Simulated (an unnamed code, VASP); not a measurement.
# Cs in VASP and in the unnamed code

The input INCAR:

```
PREC = Accurate
ENCUT = 520
EDIFF = 1E-7
ISMEAR = 0
SIGMA = 0.1
LREAL = F
LASPH = T
NELM = 80
ALGO = Normal
ISIF = 2
LWAVE = F
LCHARG = F
GGA = PE
NBANDS = 10
```

File KPOINTS:

```
Automatic mesh
0
Gamma
  4 4 4
```

File POSCAR:

```
Cs
1.0
    4.4129918800      0.0000000000      0.0000000000
    0.0000000000      4.4129918800      0.0000000000
    0.0000000000      0.0000000000      7.3771814700
Cs
1
Direct
    0.5000000000      0.5000000000      0.0000000000
```

Input for the unnamed code:

```yaml
crystal:
  lattice:
    - [4.41299188, 0.0, 0.0]
    - [0.0, 4.41299188, 0.0]
    - [0.0, 0.0, 7.37718147]
  atoms:
    - { symbol: Cs, position: [0.5, 0.5, 0.0] }
basis:
  ecutwfc: 420
kpoints:
  mp_grid: { grid: [4, 4, 4] }
hamiltonian:
  xc: pbe
scf:
  occupations: { method: gaussian, width: 0.1 }
  lower_state_search: "off"
output:
  forces: true
  stress: true
  eigenvalues: true
```

Alike in both runs: task single point; functional PBE; k mesh 4 × 4 × 4; occupations gaussian, width 0.1 eV; no spin polarisation.

|  | VASP | unnamed code |
| --- | --- | --- |
| version | VASP 6.6.1 | unnamed code |
| potentials or method | VASP PAW PBE potentials, release 64 (Cs_sv) | scalar-relativistic, plane waves, PAW |
| plane-wave cutoff (eV) | 520 | 420 |
| valence electrons in the cell | 9 | 9 |

```csv
,VASP,unnamed code,unnamed code less VASP
gap on the k mesh at the Fermi level (eV),none,none,-
pressure (GPa),0.5,0.5,+0.01
"traceless stress, the component that is largest in VASP (GPa)",-0.88,-0.88,0.000
```

A gap of «none» marks a metal or a gap that the smearing closes. With one functional, cell and mesh, what is left measures potentials, basis and numerics.

Spin-orbit coupling is off throughout.

Cost of the runs:

|  | VASP | unnamed code |
| --- | --- | --- |
| wall time | not given | 2.5 s |
| run on | 1 core | 1 thread |
| processor | Intel Xeon 8259CL | Intel Xeon Platinum 8259CL (Skylake/Cascade Lake) |
| launch command | `mpirun -np 1 vasp_std > vasp.out` | `dft run input.yaml --threads 1 --pin off --max-ram 2560MiB --backend cpu --events-out ev --progress --plain --runs-dir out` |

Each time is that of a single run on a shared host, so it is rough. A time includes anything else that the run computed. The unnamed code was a development build. These times show the scale of the cost.
